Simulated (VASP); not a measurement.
A run of VASP 6.6.1 is set up as follows.

Contents of INCAR:

```
PREC = Accurate ; ENCUT = 600
EDIFF = 1E-6 ; ISMEAR = -1
SIGMA = 0.15 ; LREAL = False
LASPH = True ; NELM = 120
ALGO = Normal ; ISIF = 2
LWAVE = False ; LCHARG = False
GGA = CA ; NBANDS = 25
GGA_COMPAT = False
```

KPOINTS

```
Automatic mesh
0
Gamma
  5 5 7
```

Contents of POSCAR:

```
SiO2
1.0
    4.1773000000      0.0000000000      0.0000000000
    0.0000000000      4.1773000000      0.0000000000
    0.0000000000      0.0000000000      2.6652000000
Si O
2 4
Direct
    0.0000000000      0.0000000000      0.0000000000
    0.5000000000      0.5000000000      0.5000000000
    0.3059000000      0.3059000000      0.0000000000
    0.1941000000      0.8059000000      0.5000000000
    0.6941000000      0.6941000000      0.0000000000
    0.8059000000      0.1941000000      0.5000000000
```

Potentials or basis: VASP PAW LDA potentials, release 64 (Si, O).

The run is started by

```bash
$ cat potpaw_LDA.64/Si/POTCAR potpaw_LDA.64/O/POTCAR > POTCAR
$ mpirun -np 1 vasp_std > vasp.out
```

Problem. Estimate the pressure.

Solution. -3.1 GPa.

Problem. Estimate the band gap on the k mesh.

Solution. 5.62 eV.

Problem. Estimate the largest force.

Solution. 0.004 eV/Å.

Forces on the atoms (eV/Å):
```
Si   0.000  0.000  0.000
Si   0.000  0.000  0.000
O    0.003  0.003  0.000
O   -0.003  0.003  0.000
O   -0.003 -0.003  0.000
O    0.003 -0.003  0.000
```

Caveat: the cell stands under tension.

The LDA single point behind this (6 atoms in its input) took 17 s of wall time on one MPI rank of Intel Xeon (Emerald Rapids). The host was shared, so the time is rough.
